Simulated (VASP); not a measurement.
The system is AlAs.

```xyz
2
Lattice="0.0000 2.8304 2.8304 2.8304 0.0000 2.8304 2.8304 2.8304 0.0000" Properties=species:S:1:pos:R:3 pbc="T T T"
As    4.2456    4.2456    4.2456
Al    0.0000    0.0000    0.0000
```

```yaml
Program: VASP 6.6.1
Task: relaxation of cell and atoms
Functional: RPBE
Dispersion: D3(BJ)
Potentials_or_basis: VASP PAW PBE potentials, release 64 (As, Al)
Cutoff: 500 eV
k_mesh: 8 × 8 × 8
Occupations: fermi-dirac, width 0.05 eV
Spin: no spin polarisation
```

At the start: pressure -6.0 GPa; volume 22.67 Å³/atom.

Question: How do energy, volume and symmetry change on relaxing?

Answer: Over 3 steps the energy falls by 36.6 meV/atom and the volume is 20.85 Å³/atom (-8.1 %); space group F-43m (No. 216, to 0.05 Å).

Step by step:
```
step  energy change (eV)  largest force (eV/Å)  pressure (GPa)  volume (Å³)
   1              0.0000                0.0000           -5.99        45.35
   2             -0.0541                0.0000            3.78        40.01
   3             -0.0733                0.0000            0.00        41.70
```

Final structure:
```
As Al
1.0
     0.00000    2.75229    2.75229
     2.75229    0.00000    2.75229
     2.75229    2.75229    0.00000
As Al
1 1
Cartesian
  4.1284 4.1284 4.1284
  0.0000 0.0000 0.0000
```

Caveat: the PAW data sets were made with another functional, which shifts forces and pressure a little.

The RPBE+D3(BJ) cell relaxation behind this (2 atoms in its input) took 53 s (wall time) on one MPI rank of AMD EPYC 7R43 (Zen 3). The command was `mpirun -np 1 vasp_std > vasp.out`. The host was shared, so the time is rough.
